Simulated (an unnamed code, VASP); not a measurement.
**TiAl3Ni2: VASP beside the unnamed code**

```xyz
6
Lattice="4.1827 0.0000 0.0000 -2.0913 3.6223 0.0000 0.0000 0.0000 5.4300" Properties=species:S:1:pos:R:3 pbc="T T T"
Ti    0.0000    0.0000    2.7150
Al    0.0000    2.4149    1.3776
Al    2.0913    1.2074    4.0524
Al    0.0000    0.0000    0.0000
Ni    0.0000    2.4149    4.0903
Ni    2.0913    1.2074    1.3397
```

Alike in both runs: functional PBE; k mesh 12 × 12 × 8; occupations gaussian, width 0.1 eV; no spin polarisation.

The unnamed code relaxed the structure, and its values are those at the end. VASP's run is a single point on that final structure, the one shown.

|  | VASP | unnamed code |
| --- | --- | --- |
| version | VASP 6.6.1 | unnamed code |
| potentials or method | VASP PAW PBE potentials, release 64 (Ti_sv, Al, Ni) | scalar-relativistic, plane waves, PAW |
| plane-wave cutoff (eV) | 550 | 420 |
| valence electrons in the cell | 41 | 57 |

|  | VASP | unnamed code | unnamed code less VASP |
| --- | --- | --- | --- |
| gap on the k mesh at the Fermi level (eV) | none | none | - |
| pressure (GPa) | 0.1 | 0.0 | -0.03 |
| rms of the force components (eV/Å) | 0.003 | 0.001 | -0.0026 |

A gap of «none» marks a metal or a gap that the smearing closes. VASP's potentials hold 41 valence electrons a cell and the unnamed code's 57, so a difference there can come from the potentials and not from the codes.

Cost of the runs:

- unnamed code: 77 s of wall time on 1 thread of an Intel Xeon Platinum 8488C (Sapphire Rapids), started by `dft run input.yaml --threads 1 --pin off --max-ram 2560MiB --backend cpu --events-out ev --progress --plain --runs-dir out`.

Each time is that of a single run on a host shared with other jobs, which can slow it. The unnamed code's time covers its whole relaxation, of 4 steps. The unnamed code was a development build. These times show the scale of the cost.
